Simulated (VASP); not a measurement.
Set up this calculation in VASP 6.6.1, as the native input.

```yaml
Task: single point
Functional: PBE
Potentials_or_basis: VASP PAW PBE potentials, release 64 (Co_sv, O)
Cutoff: 700 eV
k_mesh: 12 × 12 × 12
Occupations: fermi-dirac, width 0.05 eV
Spin: collinear spin, ferromagnetic start
Starting_moments: "[1.71, 0.0] μB"
Dipole_correction: no
Further_INCAR_settings: ALGO = Normal; EDIFF = 1e-06; NBANDS = 22
```

The structure of CoO lies in POSCAR:

```
CoO
1.0
   -1.5080000000      1.5080000000      2.1072475377
    1.5080000000     -1.5080000000      2.1072475377
    1.5080000000      1.5080000000     -2.1072475377
Co O
1 1
Direct
    0.0000000000      0.0000000000      0.0000000000
    0.5000000000      0.5000000000      0.0000000000
```

These files were run (other wordings do the same):

INCAR

```
PREC = Accurate ; ENCUT = 700
EDIFF = 1E-6 ; ISMEAR = -1
SIGMA = 0.05 ; LREAL = False
LASPH = True ; NELM = 200
ALGO = Normal ; ISIF = 2
LWAVE = False ; LCHARG = True
ISPIN = 2 ; MAGMOM = 1.71 0
LORBIT = 11 ; LMAXMIX = 4
GGA = PE ; LELF = True
LVHAR = True ; NBANDS = 22
GGA_COMPAT = False
```

KPOINTS

```
Automatic mesh
0
Gamma
  12 12 12
```

Potentials or basis: VASP PAW PBE potentials, release 64 (Co_sv, O).

The run is started by

```sh
$ cat potpaw_PBE.64/Co_sv/POTCAR potpaw_PBE.64/O/POTCAR > POTCAR
$ mpirun -np 1 vasp_std > vasp.out
```

Results of the run:

```json
{
 "Pressure": "-1.0 GPa",
 "Net moment": "2.91 μB per cell",
 "Site moments": "Co +2.51; O +0.29 μB",
 "Valence electrons inside the program's atomic spheres": "Co 14.88; O 4.99"
}
```

Caveat: a cell with one magnetic atom can't hold antiferromagnetic order, which such compounds often take.

Run time: 15 min on 1 thread of AMD EPYC 7571 (shared host), peak memory 0.26 GiB.
